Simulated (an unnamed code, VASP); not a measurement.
**Two plane-wave programs on Os3Au**

```
Os Au
1.0
     4.45406    0.00000    0.00000
    -2.22703    3.85733    0.00000
     0.00000    0.00000    5.21852
Os Au
3 1
Direct
  0.33333 0.66667 0.00000
  0.66667 0.33333 0.00000
  0.00000 0.00000 0.00000
  0.00000 0.00000 0.50000
```

Alike in both runs: functional PBE; k mesh 6 × 6 × 3; occupations gaussian, width 0.2 eV; no spin polarisation.

The unnamed code relaxed the structure, and its values are those at the end. VASP's run is a single point on that final structure, the one shown.

|  | VASP | unnamed code |
| --- | --- | --- |
| version | VASP 6.6.1 | unnamed code |
| potentials or method | VASP PAW PBE potentials, release 64 (Os, Au) | scalar-relativistic, plane waves, PAW |
| plane-wave cutoff (eV) | 600 | 420 |
| valence electrons in the cell | 35 | 67 |

```csv
,VASP,unnamed code,unnamed code less VASP
gap on the k mesh at the Fermi level (eV),none,none,-
pressure (GPa),-0.1,0.1,+0.21
```

A gap of «none» marks a metal or a gap that the smearing closes. The functional is the same, so the differences come from potentials, cutoffs and numerics. VASP's potentials hold 35 valence electrons a cell and the unnamed code's 67, so a difference there can come from the potentials and not from the codes.

The k mesh is coarse, so the values compare programs but aren't converged. Spin-orbit coupling is off throughout.

How long it took:

- unnamed code: 27 s of wall time on 1 thread of an Arm Neoverse V2, started by `dft run input.yaml --threads 1 --pin off --max-ram 2560MiB --backend cpu --events-out ev --progress --plain --runs-dir out`.

Each time is that of a single run on a host shared with other jobs, which can slow it. The unnamed code's time covers its whole relaxation, of 10 steps. The unnamed code was a development build. These times show the scale of the cost.
